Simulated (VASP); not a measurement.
ReS, 4 atoms in the cell. Symmetry: Fm-3m, No. 225, cubic system. Conventional cell: a = 4.923 Å, b = 4.923 Å, c = 4.923 Å, α = 90.00°, β = 90.00°, γ = 90.00°. Re (site symmetry m-3m) has 6 S at 2.46 Å within 3.3 Å. Within 3.3 Å of S (site symmetry m-3m) lie 6 Re at 2.46 Å. 

* Program: VASP 6.6.1
* Task: single point
* Functional: PBE
* Potentials or basis: VASP PAW PBE potentials, release 64 (Re_sv_GW, S)
* Cutoff: 560 eV
* k mesh: 14 × 14 × 7
* Occupations: gaussian, width 0.1 eV
* Spin: collinear spin
* Starting moments: [2.0, -2.0, 0.0, 0.0] μB
* Dipole correction: no
* Further INCAR settings: ALGO = Normal; EDIFF = 1e-06; NBANDS = 33

Potentials or basis: VASP PAW PBE potentials, release 64 (Re_sv_GW, S).

Command:

```bash
$ cat potpaw_PBE.64/Re_sv_GW/POTCAR potpaw_PBE.64/S/POTCAR > POTCAR
$ mpirun -np 1 vasp_std > vasp.out
```

Hardware: 1 thread of Intel(R) Xeon(R) Platinum 8259CL CPU @ 2.50GHz (Skylake/Cascade Lake), on a shared host.

**Question.** Estimate the wall time of this run.

**Answer.** Run time: 13 min on 1 thread of Intel(R) Xeon(R) Platinum 8259CL CPU @ 2.50GHz (Skylake/Cascade Lake), with other jobs on the host, peak memory 0.56 GiB. Counts: scf iterations 20, k points 144.
